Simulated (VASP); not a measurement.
# Zr (P6_3/mmc) in VASP: single point with PBEsol+D3(BJ)

Aim: the single point of Zr with PBEsol+D3(BJ).

All numbers are computed with VASP 6.6.1; they aren't measurements. Logs are shortened: lines on timing, memory, paths and dates and some standing lists are left out, and cuts for length are marked.

### Step 1. The cell of the first run

Symmetry: P6_3/mmc, No. 194, hexagonal system. The conventional cell has a = 3.128 Å, b = 3.128 Å, c = 5.065 Å, α = 90.00°, β = 90.00°, γ = 120.00°. Zr (site symmetry -6m2) has 12 Zr at 3.11 to 3.13 Å within 4.1 Å.

### Step 2. Single point, PBEsol+D3(BJ)

INCAR reads:

```
SYSTEM = Zr
PREC     = Accurate       ! precision mode
ENCUT    = 500            ! plane-wave cutoff, eV
EDIFF    = 1E-6           ! SCF threshold, eV
ISMEAR   = 0              ! smearing method
SIGMA    = 0.1            ! smearing width, eV
LREAL    = .FALSE.        ! projectors in reciprocal space
LASPH    = .TRUE.         ! aspherical terms in the spheres
NELM     = 120            ! most SCF steps
ALGO     = Normal         ! electronic algorithm
ISIF     = 2              ! what is computed and relaxed
LWAVE    = .FALSE.        ! write WAVECAR
LCHARG   = .FALSE.        ! write CHGCAR
GGA      = PS             ! functional
IVDW     = 12             ! dispersion correction
NBANDS   = 19             ! bands
GGA_COMPAT= .FALSE.
```

KPOINTS reads:

```
Automatic mesh
0
G
  15 15 8
  0 0 0
```

POSCAR reads:

```
Zr
1.0
    3.1283096570      0.0000000000      0.0000000000
   -1.5641548285      2.7091956339      0.0000000000
    0.0000000000      0.0000000000      5.0651955644
Zr
2
Direct
    0.3333333333      0.6666666667      0.2500000000
    0.6666666667      0.3333333333      0.7500000000
```

Potentials or basis: VASP PAW PBE potentials, release 64 (Zr_sv).

The run is started by

```
> cat potpaw_PBE.64/Zr_sv/POTCAR > POTCAR
> mpirun -np 1 vasp_std > vasp.out
```

OUTCAR:

```text
SYSTEM = Zr
   PREC = Accurate
   ENCUT = 500
   EDIFF = 1E-6
   ISMEAR = 0
   LREAL = .FALSE.
   LASPH = .TRUE.
   NELM = 120
   ISIF = 2
   GGA = PS
   IVDW = 12
 IVDW          = 12

 ion  position               nearest neighbor table
   1  0.333  0.667  0.250-   2 3.11   2 3.11   2 3.11   2 3.11   2 3.11   2 3.11
   2  0.667  0.333  0.750-   1 3.11   1 3.11   1 3.11   1 3.11   1 3.11   1 3.11

  LATTYP: Found a hexagonal cell.
 ALAT       =     3.1283096570
 C/A-ratio  =     1.6191477570

  Lattice vectors:

 A1 = (   3.1283096570,   0.0000000000,   0.0000000000)
 A2 = (  -1.5641548285,   2.7091956339,   0.0000000000)
 A3 = (   0.0000000000,   0.0000000000,   5.0651955644)

Analysis of symmetry for initial positions (statically):
=====================================================================
 Subroutine PRICEL returns:
 Original cell was already a primitive cell.

 Routine SETGRP: Setting up the symmetry group for a
 hexagonal supercell.

 Subroutine GETGRP returns: Found 24 space group operations
 (whereof 12 operations were pure point group operations)
 out of a pool of 24 trial point group operations.

The static configuration has the point symmetry D_3d.
 The point group associated with its full space group is D_6h.

Analysis of symmetry for dynamics (positions and initial velocities):
=====================================================================
 Subroutine PRICEL returns:
 Original cell was already a primitive cell.

 Routine SETGRP: Setting up the symmetry group for a
 hexagonal supercell.

 Subroutine GETGRP returns: Found 24 space group operations
 (whereof 12 operations were pure point group operations)
 out of a pool of 24 trial point group operations.

The dynamic configuration has the point symmetry D_3d.
 The point group associated with its full space group is D_6h.

 Subroutine INISYM returns: Found 24 space group operations
 (whereof 12 operations are pure point group operations),
 and found     1 'primitive' translations

----------------------------------------------------------------------------------------

                                     Primitive cell

  volume of cell :      42.9286

  direct lattice vectors                    reciprocal lattice vectors
     3.128309657  0.000000000  0.000000000     0.319661450  0.184556624  0.000000000
    -1.564154828  2.709195634  0.000000000     0.000000000  0.369113248  0.000000000
     0.000000000  0.000000000  5.065195564     0.000000000  0.000000000  0.197425743

  length of vectors
     3.128309657  3.128309657  5.065195564     0.369113248  0.369113248  0.197425743

  position of ions in fractional coordinates (direct lattice)
     0.333333333  0.666666667  0.250000000
     0.666666667  0.333333333  0.750000000

  ion indices of the primitive-cell ions
   primitive index   ion index
                 1           1
                 2           2

----------------------------------------------------------------------------------------

 KPOINTS: Automatic mesh

Automatic generation of k-mesh.
 Grid dimensions read from file:
 generate k-points for:   15   15    8

 Generating k-lattice:

  Cartesian coordinates                     Fractional coordinates (reciprocal lattice)
     0.021310763  0.012303775  0.000000000     0.066666667  0.000000000  0.000000000
     0.000000000  0.024607550  0.000000000     0.000000000  0.066666667  0.000000000
     0.000000000  0.000000000  0.024678218     0.000000000  0.000000000  0.125000000

  Length of vectors
     0.024607550  0.024607550  0.024678218

  Shift w.r.t. Gamma in fractional coordinates (k-lattice)
     0.000000000  0.000000000  0.000000000

 Subroutine IBZKPT returns following result:
 ===========================================

 Found    135 irreducible k-points:

 Following reciprocal coordinates:
            Coordinates               Weight
  0.000000  0.000000  0.000000      1.000000
  0.066667  0.000000  0.000000      6.000000
  0.133333 -0.000000  0.000000      6.000000
  0.200000 -0.000000  0.000000      6.000000
  0.266667 -0.000000  0.000000      6.000000
  0.333333 -0.000000  0.000000      6.000000
[... 16 lines left out ...]
  0.333333  0.200000  0.000000     12.000000
  0.400000  0.200000  0.000000      6.000000
 [... further k-points ...]
   k-points           NKPTS =    135   k-points in BZ     NKDIM =    135   number of bands    NBANDS=     19
   number of dos      NEDOS =    301   number of ions     NIONS =      2
   total plane-waves  NPLWV =  23040
   dimension x,y,z NGX =    24 NGY =   24 NGZ =   40
   dimension x,y,z NGXF=    48 NGYF=   48 NGZF=   80
   ions per type =               2
   NGX,Y,Z   is equivalent  to a cutoff of  12.75, 12.75, 13.13 a.u.
   NGXF,Y,Z  is equivalent  to a cutoff of  25.51, 25.51, 26.26 a.u.
 SYSTEM =  Zr
   PREC   = accura    normal or accurate (medium, high low for compatibility)
   ISTART =      0    job   : 0-new  1-cont  2-samecut
   ICHARG =      2    charge: 1-file 2-atom 10-const
   ISPIN  =      1    spin polarized calculation?
   LNONCOLLINEAR =      F non collinear calculations
   LSORBIT =      F    spin-orbit coupling
   LASPH  =      T    aspherical Exc in radial PAW
   ENCUT  =  500.0 eV  36.75 Ry    6.06 a.u.   5.70  5.70  9.24*2*pi/ulx,y,z
   NELM   =    120;   NELMIN=  2; NELMDL= -5     # of ELM steps
   EDIFF  = 0.1E-05   stopping-criterion for ELM
   LREAL  =      F    real-space projection
   EDIFFG = 0.1E-04   stopping-criterion for IOM
   NSW    =      0    number of steps for IOM
   IBRION =     -1    ionic relax: 0-MD 1-quasi-New 2-CG
   NFREE  =      0    steps in history (QN), initial steepest desc. (CG)
   ISIF   =      2    stress and relaxation
   ISYM   =      2    0-nonsym 1-usesym 2-fastsym
   POTIM  = 0.5000    time-step for ionic-motion
   TEBEG  =    0.0;   TEEND  =   0.0 temperature during run
   PSTRESS=    0.0 pullay stress
   NELECT =      24.0000    total number of electrons
   NUPDOWN=      -1.0000    fix difference up-down
   EMIN   =  10.00;   EMAX   =-10.00  energy-range for DOS
   EFERMI =   0.00;   METHOD = LEGACY
   ISMEAR =     0;   SIGMA  =   0.10  broadening in eV -4-tet -1-fermi 0-gaus
   EFERMI_NEDOS =   21; number of points for ismear=-14 and -15
   IALGO  =     38    algorithm
   IMIX   =      4    mixing-type and parameters
     AMIX     =   0.40;   BMIX     =  1.00
     AMIX_MAG =   1.60;   BMIX_MAG =  1.00
  volume/ion in A,a.u.               =      21.46       144.85
  Fermi-wavevector in a.u.,A,eV,Ry     =   1.348641  2.548563 24.746732  1.818833
  Thomas-Fermi vector in A             =   2.476294
   LORBIT       =      0    0 simple, 1 ext, 2 COOP (PROOUT), +10 PAW based schemes
   GGA     = PS    functional components
   LHFCALC =     F    Hartree Fock is set to
   AEXX    =    0.0000 exact exchange contribution
   IVDW    =    12    specifies the selected vdW correction
   LEPSILON=     F    determine dielectric tensor
   LRPA    =     F    only Hartree local field effects (RPA)
 non-spin polarized calculation
 Gauss-broadening in eV      SIGMA  =   0.10
  energy-cutoff  :      500.00
  volume of cell :       42.93
 maximum number of plane-waves:      1104
 NGX is ok and might be reduce to    24

 number of electron      23.9999999 magnetization

 Free energy of the ion-electron system (eV)
  ---------------------------------------------------
  ext. energy  EPLUGINS =         0.00000000
  ---------------------------------------------------
  free energy    TOTEN  =       -18.13728904 eV

  energy without entropy =      -18.12696812  energy(sigma->0) =      -18.13212858

 E-fermi :   9.8098     XC(G=0): -11.5792

 val. band max:        9.8065566808   @ k =   0.0667   0.0667   0.3750
 cond. band min:       9.8222984137   @ k =   0.1333   0.1333   0.3750
 fundamental gap:      0.0157417329
 Fermi energy:         9.8097937893

 k-point     1 :       0.0000    0.0000    0.0000
  band No.  band energies     occupation
      1     -38.7884      2.00000
      2     -38.5833      2.00000
      3     -17.4794      2.00000
      4     -16.3521      2.00000
      5     -16.3521      2.00000
      6     -16.2060      2.00000
[... 11 lines left out ...]
     18      12.2060      0.00000
     19      14.6603      0.00000

 k-point     2 :       0.0667    0.0000    0.0000
  band No.  band energies     occupation
      1     -38.7811      2.00000
      2     -38.5799      2.00000
      3     -17.4617      2.00000
      4     -16.3944      2.00000
      5     -16.3655      2.00000
      6     -16.2287      2.00000
[... 11 lines left out ...]
     18      12.0788      0.00000
     19      14.7545      0.00000

 k-point     3 :       0.1333   -0.0000    0.0000
  band No.  band energies     occupation
      1     -38.7600      2.00000
      2     -38.5703      2.00000
      3     -17.4102      2.00000
      4     -16.5137      2.00000
      5     -16.4023      2.00000
      6     -16.3497      2.00000
[... 11 lines left out ...]
     18      11.9127      0.00000
     19      14.9682      0.00000

 k-point     4 :       0.2000   -0.0000    0.0000
  band No.  band energies     occupation
      1     -38.7281      2.00000
      2     -38.5569      2.00000
      3     -17.3293      2.00000
      4     -16.6885      2.00000
      5     -16.5215      2.00000
      6     -16.4545      2.00000
[... 407 lines left out ...]
     18      15.0594      0.00000
     19      15.9715      0.00000

 k-point    23 :       0.3333    0.2000    0.0000
  band No.  band energies     occupation
      1     -38.5812      2.00000
      2     -38.5259      2.00000
      3     -17.1796      2.00000
      4     -17.0052      2.00000
      5     -16.8785      2.00000
      6     -16.7739      2.00000
[... 11 lines left out ...]
     18      15.0235      0.00000
     19      16.7573      0.00000

 k-point    24 :       0.4000    0.2000    0.0000
  band No.  band energies     occupation
      1     -38.5699      2.00000
      2     -38.5283      2.00000
      3     -17.2080      2.00000
      4     -17.0012      2.00000
      5     -16.8311      2.00000
      6     -16.8128      2.00000
[... 11 lines left out ...]
     18      15.0103      0.00000
     19      16.9619      0.00000

 [... further k-points ...]

------------------------ aborting loop because EDIFF is reached ----------------------------------------

 Edisp (eV)   -1.25016

 E8    (eV) :    -0.9205

  FORCE on cell =-STRESS in cart. coord.  units (eV):
  Direction    XX          YY          ZZ          XY          YZ          ZX
  --------------------------------------------------------------------------------------
  -------------------------------------------------------------------------------------
  Total       0.02572     0.02572     0.02782     0.00000     0.00000     0.00000
  in kB       0.95999     0.95999     1.03835     0.00000     0.00000     0.00000
  external pressure =        0.99 kB  Pullay stress =        0.00 kB

 VOLUME and BASIS-vectors are now :
 -----------------------------------------------------------------------------
  energy-cutoff  :      500.00
  volume of cell :       42.93
      direct lattice vectors                 reciprocal lattice vectors
     3.128309657  0.000000000  0.000000000     0.319661450  0.184556624  0.000000000
    -1.564154828  2.709195634  0.000000000     0.000000000  0.369113248  0.000000000
     0.000000000  0.000000000  5.065195564     0.000000000  0.000000000  0.197425743

 POSITION                                       TOTAL-FORCE (eV/Angst)
 -----------------------------------------------------------------------------------
     -0.00000      1.80613      1.26630        -0.000000      0.000000      0.000000
      1.56415      0.90307      3.79890         0.000000     -0.000000      0.000000
 -----------------------------------------------------------------------------------
    total drift:                               -0.000000      0.000000     -0.000000

  FREE ENERGIE OF THE ION-ELECTRON SYSTEM (eV)
  ---------------------------------------------------
  free  energy   TOTEN  =       -19.3874451331 eV

  energy  without entropy=      -19.3771242126  energy(sigma->0) =      -19.38228467
```

Run time: 66 s. Hardware: 1 thread of Intel Xeon 8481C, shared host; peak memory 0.23 GiB.

Results:

```yaml
Free_energy: -19.3874 eV
Pressure: 0.1 GPa
Band_gap_on_the_k_mesh: zero (bands 12 and 13 overlap by 1.38 eV)
Dispersion_energy_per_atom: -0.625 eV
```

Caveat: the PAW data sets were made with another functional, which shifts forces and pressure a little.
